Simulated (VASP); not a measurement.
# TaN (C222_1) in VASP: a series of runs, part 2 of 2

VASP 6.6.1. Earlier steps stand in the parts before.

### 3 Single point, PBEsol (atoms displaced along a vibrational mode, the cell strained)

File INCAR:

```
SYSTEM = TaN
  PREC = Accurate
  ENCUT = 520
  EDIFF = 1E-6
  ISMEAR = 0
  SIGMA = 0.15
  LREAL = .False.
  LASPH = .True.
  NELM = 100
  ALGO = Normal
  ISIF = 2
  LWAVE = .False.
  LCHARG = .False.
  GGA = PS
  NBANDS = 24
```

File KPOINTS:

```
Automatic mesh
0
Gamma
  15 15 8
  0 0 0
```

File POSCAR:

```
TaN
1.0
    2.8120395214      0.0000000000      0.0000000000
   -1.4060197607      2.4352976620      0.0000000000
    0.0000000000      0.0000000000      5.8600190937
Ta N
2 2
Direct
   -0.0163714235      0.0000000000      0.0000000000
    0.0163714235      0.0000000000      0.5000000000
    0.3333333333      0.6666666667      0.2500000000
    0.6666666667      0.3333333333      0.7500000000
```

Potentials or basis: VASP PAW PBE potentials, release 64 (Ta_pv, N).

On the command line:

```bash
cat potpaw_PBE.64/Ta_pv/POTCAR potpaw_PBE.64/N/POTCAR > POTCAR
mpirun -np 1 vasp_std > vasp.out
```

OUTCAR:

```text
SYSTEM = TaN
   PREC = Accurate
   ENCUT = 520
   EDIFF = 1E-6
   ISMEAR = 0
   LREAL = .False.
   LASPH = .True.
   NELM = 100
   ISIF = 2
   GGA = PS

 ion  position               nearest neighbor table
   1  0.984  0.000  0.000-   4 2.16   3 2.16   3 2.19   4 2.19   3 2.22   4 2.22   2 2.93   2 2.93

   2  0.016  0.000  0.500-   3 2.16   4 2.16   4 2.19   3 2.19   4 2.22   3 2.22   1 2.93   1 2.93

   3  0.333  0.667  0.250-   2 2.16   1 2.16   1 2.19   2 2.19   1 2.22   2 2.22
   4  0.667  0.333  0.750-   1 2.16   2 2.16   2 2.19   1 2.19   2 2.22   1 2.22

  LATTYP: Found a hexagonal cell.
 ALAT       =     2.8120395214
 C/A-ratio  =     2.0839035330

  Lattice vectors:

 A1 = (   2.8120395214,   0.0000000000,   0.0000000000)
 A2 = (  -1.4060197607,   2.4352976620,   0.0000000000)
 A3 = (   0.0000000000,   0.0000000000,   5.8600190937)

Analysis of symmetry for initial positions (statically):
=====================================================================
 Subroutine PRICEL returns:
 Original cell was already a primitive cell.

 Routine SETGRP: Setting up the symmetry group for a
 hexagonal supercell.

 Subroutine GETGRP returns: Found  4 space group operations
 (whereof  2 operations were pure point group operations)
 out of a pool of 24 trial point group operations.

The static configuration has the point symmetry C_2 .
 The point group associated with its full space group is D_2 .

Analysis of symmetry for dynamics (positions and initial velocities):
=====================================================================
 Subroutine PRICEL returns:
 Original cell was already a primitive cell.

 Routine SETGRP: Setting up the symmetry group for a
 hexagonal supercell.

 Subroutine GETGRP returns: Found  4 space group operations
 (whereof  2 operations were pure point group operations)
 out of a pool of 24 trial point group operations.

The dynamic configuration has the point symmetry C_2 .
 The point group associated with its full space group is D_2 .

 Subroutine INISYM returns: Found  4 space group operations
 (whereof  2 operations are pure point group operations),
 and found     1 'primitive' translations

----------------------------------------------------------------------------------------

                                     Primitive cell

  volume of cell :      40.1303

  direct lattice vectors                    reciprocal lattice vectors
     2.812039521  0.000000000  0.000000000     0.355613779  0.205313711  0.000000000
    -1.406019761  2.435297662  0.000000000     0.000000000  0.410627422  0.000000000
     0.000000000  0.000000000  5.860019094     0.000000000  0.000000000  0.170647908

  length of vectors
     2.812039521  2.812039521  5.860019094     0.410627422  0.410627422  0.170647908

  position of ions in fractional coordinates (direct lattice)
     0.983628577  0.000000000  0.000000000
     0.016371423  0.000000000  0.500000000
     0.333333333  0.666666667  0.250000000
     0.666666667  0.333333333  0.750000000

  ion indices of the primitive-cell ions
   primitive index   ion index
                 1           1
                 2           2
                 3           3
                 4           4

----------------------------------------------------------------------------------------

[... 26 lines left out ...]
  0.000000  0.000000  0.000000      1.000000
  0.066667 -0.000000  0.000000      4.000000
  0.000000  0.066667  0.000000      2.000000
  0.133333  0.000000  0.000000      4.000000
  0.000000  0.133333  0.000000      2.000000
  0.200000 -0.000000  0.000000      4.000000
[... 16 lines left out ...]
 -0.266667  0.200000  0.000000      4.000000
  0.266667  0.066667  0.000000      4.000000
 [... further k-points ...]
   k-points           NKPTS =    320   k-points in BZ     NKDIM =    320   number of bands    NBANDS=     24
   number of dos      NEDOS =    301   number of ions     NIONS =      4
   total plane-waves  NPLWV =  27648
   dimension x,y,z NGX =    24 NGY =   24 NGZ =   48
   dimension x,y,z NGXF=    48 NGYF=   48 NGZF=   96
   ions per type =               2   2
   NGX,Y,Z   is equivalent  to a cutoff of  14.19, 14.19, 13.62 a.u.
   NGXF,Y,Z  is equivalent  to a cutoff of  28.38, 28.38, 27.23 a.u.
 SYSTEM =  TaN
   PREC   = accura    normal or accurate (medium, high low for compatibility)
   ISTART =      0    job   : 0-new  1-cont  2-samecut
   ICHARG =      2    charge: 1-file 2-atom 10-const
   ISPIN  =      1    spin polarized calculation?
   LNONCOLLINEAR =      F non collinear calculations
   LSORBIT =      F    spin-orbit coupling
   LASPH  =      T    aspherical Exc in radial PAW
   ENCUT  =  520.0 eV  38.22 Ry    6.18 a.u.   5.23  5.23 10.90*2*pi/ulx,y,z
   NELM   =    100;   NELMIN=  2; NELMDL= -5     # of ELM steps
   EDIFF  = 0.1E-05   stopping-criterion for ELM
   LREAL  =      F    real-space projection
   EDIFFG = 0.1E-04   stopping-criterion for IOM
   NSW    =      0    number of steps for IOM
   IBRION =     -1    ionic relax: 0-MD 1-quasi-New 2-CG
   NFREE  =      0    steps in history (QN), initial steepest desc. (CG)
   ISIF   =      2    stress and relaxation
   ISYM   =      2    0-nonsym 1-usesym 2-fastsym
   POTIM  = 0.5000    time-step for ionic-motion
   TEBEG  =    0.0;   TEEND  =   0.0 temperature during run
   PSTRESS=    0.0 pullay stress
   NELECT =      32.0000    total number of electrons
   NUPDOWN=      -1.0000    fix difference up-down
   EMIN   =  10.00;   EMAX   =-10.00  energy-range for DOS
   EFERMI =   0.00;   METHOD = LEGACY
   ISMEAR =     0;   SIGMA  =   0.15  broadening in eV -4-tet -1-fermi 0-gaus
   EFERMI_NEDOS =   21; number of points for ismear=-14 and -15
   IALGO  =     38    algorithm
   IMIX   =      4    mixing-type and parameters
     AMIX     =   0.40;   BMIX     =  1.00
     AMIX_MAG =   1.60;   BMIX_MAG =  1.00
  volume/ion in A,a.u.               =      10.03        67.70
  Fermi-wavevector in a.u.,A,eV,Ry     =   1.518101  2.868795 31.356402  2.304631
  Thomas-Fermi vector in A             =   2.627267
   LORBIT       =      0    0 simple, 1 ext, 2 COOP (PROOUT), +10 PAW based schemes
   GGA     = PS    functional components
   LHFCALC =     F    Hartree Fock is set to
   AEXX    =    0.0000 exact exchange contribution
   IVDW    =     0    specifies the selected vdW correction
   LEPSILON=     F    determine dielectric tensor
   LRPA    =     F    only Hartree local field effects (RPA)
 non-spin polarized calculation
 Gauss-broadening in eV      SIGMA  =   0.15
  energy-cutoff  :      520.00
  volume of cell :       40.13
 maximum number of plane-waves:      1092
 NGX is ok and might be reduce to    24

 number of electron      32.0000004 magnetization

 Free energy of the ion-electron system (eV)
  ---------------------------------------------------
  ext. energy  EPLUGINS =         0.00000000
  ---------------------------------------------------
  free energy    TOTEN  =       -46.54631561 eV

  energy without entropy =      -46.53668678  energy(sigma->0) =      -46.54150119

 E-fermi :   8.7878     XC(G=0): -13.9059

 val. band max:        8.7875973427   @ k =   0.2667   0.2667   0.0000
 cond. band min:       8.7995933452   @ k =   0.2667   0.2667   0.1250
 fundamental gap:      0.0119960025
 Fermi energy:         8.7877805827

 k-point     1 :       0.0000    0.0000    0.0000
  band No.  band energies     occupation
      1     -26.7227      2.00000
      2     -25.8299      2.00000
      3     -25.3837      2.00000
      4     -25.3828      2.00000
      5     -25.3163      2.00000
      6     -25.3145      2.00000
[... 637 lines left out ...]
     23      15.3681      0.00000
     24      16.1739      0.00000

 [... further k-points ...]

------------------------ aborting loop because EDIFF is reached ----------------------------------------

  FORCE on cell =-STRESS in cart. coord.  units (eV):
  Direction    XX          YY          ZZ          XY          YZ          ZX
  --------------------------------------------------------------------------------------
  -------------------------------------------------------------------------------------
  Total        6.9434395      6.9046578      2.9447791      0.0000000      0.0000000      0.0000000
  in kB      277.2124525    275.6641168    117.5684517      0.0000000      0.0000000      0.0000000
  external PRESSURE =     223.4816737 kB  Pullay stress =       0.0000000 kB

 VOLUME and BASIS-vectors are now :
 -----------------------------------------------------------------------------
  energy-cutoff  :      520.00
  volume of cell :       40.13
      direct lattice vectors                 reciprocal lattice vectors
     2.812039521  0.000000000  0.000000000     0.355613779  0.205313711  0.000000000
    -1.406019761  2.435297662  0.000000000     0.000000000  0.410627422  0.000000000
     0.000000000  0.000000000  5.860019094     0.000000000  0.000000000  0.170647908

 POSITION                                       TOTAL-FORCE (eV/Angst)
 -----------------------------------------------------------------------------------
      2.76600      0.00000      0.00000         0.788383      0.000000      0.000000
      0.04604      0.00000      2.93001        -0.788383      0.000000      0.000000
     -0.00000      1.62353      1.46500         0.000000     -0.015317     -0.000000
      1.40602      0.81177      4.39501        -0.000000      0.015317      0.000000
 -----------------------------------------------------------------------------------
    total drift:                               -0.000000     -0.000000      0.000000

  FREE ENERGIE OF THE ION-ELECTRON SYSTEM (eV)
  ---------------------------------------------------
  free  energy   TOTEN  =       -46.5463156100 eV

  energy  without entropy=      -46.5366867756  energy(sigma->0) =      -46.54150119
```

It took 2.8 min on 1 thread of Intel Xeon Platinum 8488C (Sapphire Rapids), shared host; peak memory 0.37 GiB.

What came out:

- Free energy: -46.5463 eV
- Pressure: 22.3 GPa
- Largest force: 0.788 eV/Å
- Band gap on the k mesh: zero (bands 16 and 17 overlap by 1.09 eV)

Forces in eV/Å, atoms in the order of the input:
```
Ta   0.788  0.000  0.000
Ta  -0.788  0.000  0.000
N    0.000 -0.015  0.000
N    0.000  0.015  0.000
```

Stress tensor (GPa, compression positive):
```
27.72  0.00  0.00
 0.00 27.57  0.00
 0.00  0.00 11.76
```

Caveat: the cell differs from its parent crystal (atoms displaced along a vibrational mode, the cell strained); the stress differs along the axes, from 12 to 28 GPa; the PAW data sets were made with another functional, which shifts forces and pressure a little; spin-orbit coupling is left out, which moves the levels of the heavy elements.
